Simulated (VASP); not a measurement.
ZnSiP2:

```
CELL_PARAMETERS angstrom
-2.70891 2.70891 5.26882
2.70891 -2.70891 5.26882
2.70891 2.70891 -5.26882
ATOMIC_POSITIONS crystal
Zn 0.00000 0.00000 0.00000
Zn 0.75000 0.25000 0.50000
Si 0.50000 0.50000 0.00000
Si 0.25000 0.75000 0.50000
P 0.37500 0.39225 0.51725
P 0.87500 0.85775 0.48275
P 0.60775 0.12500 0.98275
P 0.14225 0.62500 0.01725
```

- Program: VASP 6.6.1
- Task: relaxation of cell and atoms
- Functional: LDA
- Potentials or basis: VASP PAW LDA potentials, release 64 (Zn, Si, P)
- Cutoff: 500 eV
- k mesh: 8 × 8 × 8
- Occupations: gaussian, width 0.02 eV
- Spin: no spin polarisation

At the start: pressure -4.7 GPa; volume 19.33 Å³/atom.

Task: How do energy, volume and symmetry change on relaxing?

Result: Over 7 steps the energy falls by 16.8 meV/atom and the volume is 18.30 Å³/atom (-5.4 %); space group I-42d (No. 122, to 0.1 Å) before and after.

Step by step:
```
step  energy change (eV)  largest force (eV/Å)  pressure (GPa)  volume (Å³)
   1              0.0000                0.1326           -4.70       154.66
   2             -0.0895                0.2482            3.08       142.31
   3             -0.1273                0.2065            0.05       146.47
   4             -0.1330                0.0872            0.03       146.38
   5             -0.1342                0.0036            0.01       146.31
   6             -0.1343                0.0021            0.00       146.35
   7             -0.1344                0.0007           -0.02       146.38
```

Final structure:
```
Zn Si P
1.0
    -2.65501    2.65501    5.19137
     2.65501   -2.65501    5.19137
     2.65501    2.65501   -5.19137
Zn Si P
2 2 4
Direct
  0.00000 0.00000 0.00000
  0.75000 0.25000 0.50000
  0.50000 0.50000 0.00000
  0.25000 0.75000 0.50000
  0.37500 0.38838 0.51338
  0.87500 0.86162 0.48662
  0.61162 0.12500 0.98662
  0.13838 0.62500 0.01338
```

Cost: the LDA cell relaxation behind this (8 atoms in its input) took 22 min (wall time) on one MPI rank of virtual AMD Turin. The command was `mpirun -np 1 vasp_std > vasp.out`. The host was shared with other jobs.
